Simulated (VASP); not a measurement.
**W: relaxation of cell and atoms with PBE**

Crystal: W.

```xyz
1
Lattice="-1.5918 1.5918 1.5918 1.5918 -1.5918 1.5918 1.5918 1.5918 -1.5918" Properties=species:S:1:pos:R:3 pbc="T T T"
W     0.0000    0.0000    0.0000
```

```json
{"Program": "VASP 6.6.1", "Task": "relaxation of cell and atoms", "Functional": "PBE", "Potentials or basis": "VASP PAW PBE potentials, release 64 (W_sv)", "Cutoff": "500 eV", "k mesh": "18 × 18 × 18", "Occupations": "fermi-dirac, width 0.15 eV", "Spin": "no spin polarisation", "Dipole correction": "no", "Further INCAR settings": "ALGO = Normal; EDIFF = 1e-07; IBRION = 2; EDIFFG = -0.001; NSW = 80; ISIF = 3"}
```

```json
{
  "Relaxed volume": "16.17 Å³/atom",
  "Relaxed cell": "a = 2.759 Å, b = 2.759 Å, c = 2.759 Å, α = 109.47°, β = 109.47°, γ = 109.47°",
  "Space group after relaxing (to 0.1 Å)": "Im-3m (No. 229)",
  "Energy gained by relaxing": "0.1 meV/atom",
  "Ionic steps": "3",
  "Pressure after relaxing": "0.0 GPa",
  "Band gap on the k mesh": "zero (bands 7 and 8 overlap by 6.22 eV)"
}
```

Final structure:
```yaml
crystal:
  lattice:
    - [-1.59289, 1.59289, 1.59289]
    - [1.59289, -1.59289, 1.59289]
    - [1.59289, 1.59289, -1.59289]
  atoms:
    - { symbol: W, position: [0.00000, 0.00000, 0.00000] }
```

Levels at points of the mesh, in eV from the Fermi level:
| k point | band 3 | band 4 | band 5 | band 6 | band 7 | band 8 | band 9 | band 10 | band 11 |
| --- | --- | --- | --- | --- | --- | --- | --- | --- | --- |
| (0.00, 0.00, 0.00) | -37.78 | -37.78 | -9.51 | -1.18 | -1.18 | -1.18 | 2.23 | 2.23 | 14.49 |
| (0.50, 0.00, 0.00) | -38.18 | -37.79 | -6.13 | -3.46 | 0.63 | 2.11 | 3.07 | 5.99 | 10.78 |
| (0.50, 0.50, 0.50) | -38.63 | -38.63 | -5.66 | -5.66 | 5.04 | 5.04 | 5.04 | 8.10 | 8.10 |

Run time: 79 s on 1 thread of Intel(R) Xeon(R) Processor (Emerald Rapids), with other jobs on the host, peak memory 0.15 GiB.

Caveat: spin-orbit coupling is left out, which moves the levels of the heavy elements.
